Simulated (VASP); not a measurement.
Input of a VASP 6.6.1 run:

Contents of INCAR:

```
SYSTEM = K2F
ALGO     = Normal         ! electronic algorithm
EDIFF    = 1E-7           ! SCF threshold, eV
EDIFFG   = -0.04          ! ionic threshold
ENCUT    = 600            ! plane-wave cutoff, eV
GGA      = PE             ! functional
IBRION   = 2              ! ionic algorithm
ISIF     = 3              ! what is computed and relaxed
ISMEAR   = 0              ! smearing method
LASPH    = .TRUE.         ! aspherical terms in the spheres
LCHARG   = .FALSE.        ! write CHGCAR
LREAL    = .FALSE.        ! projectors in reciprocal space
LWAVE    = .FALSE.        ! write WAVECAR
NELM     = 80             ! most SCF steps
NSW      = 90             ! ionic steps
PREC     = Accurate       ! precision mode
SIGMA    = 0.1            ! smearing width, eV
```

KPOINTS

```
k-points
0
G
  4 4 4
  0 0 0
```

The input POSCAR:

```
K2F
1.0
    0.0000000000      4.3653428700      4.3653428700
    4.3653428700      0.0000000000      4.3653428700
    4.3653428700      4.3653428700      0.0000000000
K F
4 2
Direct
    0.6250000000      0.6250000000      0.6250000000
    0.1250000000      0.6250000000      0.6250000000
    0.6250000000      0.1250000000      0.6250000000
    0.6250000000      0.6250000000      0.1250000000
    0.0000000000      0.0000000000      0.0000000000
    0.2500000000      0.2500000000      0.2500000000
```

Potentials or basis: VASP PAW PBE potentials, release 64 (K_sv, F).

Launch:

```sh
$ cat potpaw_PBE.64/K_sv/POTCAR potpaw_PBE.64/F/POTCAR > POTCAR
$ mpirun -np 1 vasp_std > vasp.out
```

Task: Predict the relaxed cell.

Result: a = 7.122 Å, b = 7.122 Å, c = 7.122 Å, α = 60.00°, β = 60.00°, γ = 60.00°.

Task: What does it give for the band gap on the k mesh?

Result: Zero (bands 25 and 26 overlap by 0.05 eV).

Task: Predict the space group after relaxing (to 0.1 Å).

Result: Fd-3m (No. 227).

Task: Predict the relaxed volume.

Result: 42.58 Å³/atom.

Final structure:
```yaml
crystal:
  lattice:
    - [0.00000, 5.03621, 5.03621]
    - [5.03621, 0.00000, 5.03621]
    - [5.03621, 5.03621, 0.00000]
  atoms:
    - { symbol: K, position: [0.62500, 0.62500, 0.62500] }
    - { symbol: K, position: [0.12500, 0.62500, 0.62500] }
    - { symbol: K, position: [0.62500, 0.12500, 0.62500] }
    - { symbol: K, position: [0.62500, 0.62500, 0.12500] }
    - { symbol: F, position: [0.00000, 0.00000, 0.00000] }
    - { symbol: F, position: [0.25000, 0.25000, 0.25000] }
```

Caveat: the volume moved by over 15 % at a fixed basis, so the end points are rough.

Timing: the PBE cell relaxation behind this (6 atoms in its input) needed 2.1 min (wall time) on one MPI rank of Intel Xeon 6975P-C (Granite Rapids). The host was shared, so the time is rough.
